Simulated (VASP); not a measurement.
TiO2: single point with HSE06

**Measured values to compare with.**

“Shallow Valence Band of Rutile GeO2 and P-type Doping”, 2020, arxiv:2011.08928 quotes, for a bulk crystal of TiO2 at 1.6 K: band gap 3.03 eV (direct).

Crystal: TiO2.

```
CELL_PARAMETERS angstrom
4.59160 0.00000 0.00000
0.00000 4.59160 0.00000
0.00000 0.00000 2.93907
ATOMIC_POSITIONS crystal
Ti 0.00000 0.00000 0.00000
Ti 0.50000 0.50000 0.50000
O 0.30442 0.30442 0.00000
O 0.19558 0.80442 0.50000
O 0.69558 0.69558 0.00000
O 0.80442 0.19558 0.50000
```

```
Program                            : VASP 6.6.1
Task                               : single point
Functional                         : HSE06
Potentials or basis                : VASP PAW PBE potentials, release 64 (Ti_sv, O)
Cutoff                             : 520 eV
k mesh                             : 4 × 4 × 6
Occupations                        : gaussian, width 0.01 eV
Spin                               : no spin polarisation
Dipole correction                  : no
Grid for exact exchange (PRECFOCK) : Fast
Further INCAR settings             : ALGO = Normal; EDIFF = 1e-07; NBANDS = 33
Share of exact exchange            : 0.25
Screening parameter                : 0.2079 1/Å
```

| Property | Result |
| --- | --- |
| Pressure | -0.2 GPa |
| Largest force | 0.105 eV/Å |
| Band gap on the k mesh | 3.37 eV |

Forces on the atoms (eV/Å):
```
Ti   0.000  0.000  0.000
Ti   0.000  0.000  0.000
O    0.074  0.074  0.000
O   -0.074  0.074  0.000
O   -0.074 -0.074  0.000
O    0.074 -0.074  0.000
```

Stress tensor (GPa, compression positive):
```
-0.64  0.00  0.00
 0.00 -0.64  0.00
 0.00  0.00  0.66
```

Levels at points of the mesh, in eV from the valence-band top:
| k point | band 21 | band 22 | band 23 | band 24 | band 25 | band 26 | band 27 | band 28 |
| --- | --- | --- | --- | --- | --- | --- | --- | --- |
| (0.00, 0.00, 0.00) | -0.73 | -0.44 | -0.44 | 0.00 | 3.37 | 3.67 | 4.00 | 4.10 |
| (0.50, 0.00, 0.00) | -1.74 | -1.74 | -0.82 | -0.82 | 4.11 | 4.11 | 4.69 | 4.69 |
| (0.50, 0.50, 0.00) | -1.42 | -1.42 | -1.14 | -1.14 | 3.39 | 3.39 | 4.13 | 4.13 |
| (0.00, 0.00, 0.50) | -2.52 | -2.52 | -1.61 | -1.61 | 4.57 | 4.57 | 4.96 | 4.96 |
| (0.50, 0.00, 0.50) | -2.24 | -2.24 | -1.13 | -1.13 | 3.42 | 3.42 | 5.00 | 5.00 |
| (0.50, 0.50, 0.50) | -1.37 | -1.37 | -0.75 | -0.75 | 4.17 | 4.17 | 4.86 | 4.86 |

Wall time 23 min on 4 MPI ranks on Intel(R) Xeon(R) 6975P-C (Granite Rapids) (shared host), peak memory 0.31 GiB a rank.

Measured gap of TiO2: 3.03 eV (direct; 1.6 K; quoted in “Shallow Valence Band of Rutile GeO2 and P-type Doping”, 2020, arxiv:2011.08928). This calculation gives 3.37 eV (+0.34 eV). 2 values of this kind are on record in papers (3.03 to 3.05 eV); this one was drawn at random among those near their median. The value is that of HSE06 on a finite k mesh, which can miss the band edges, without temperature or zero-point motion.

Caveat: the PAW data sets were made with another functional, which shifts forces and pressure a little.
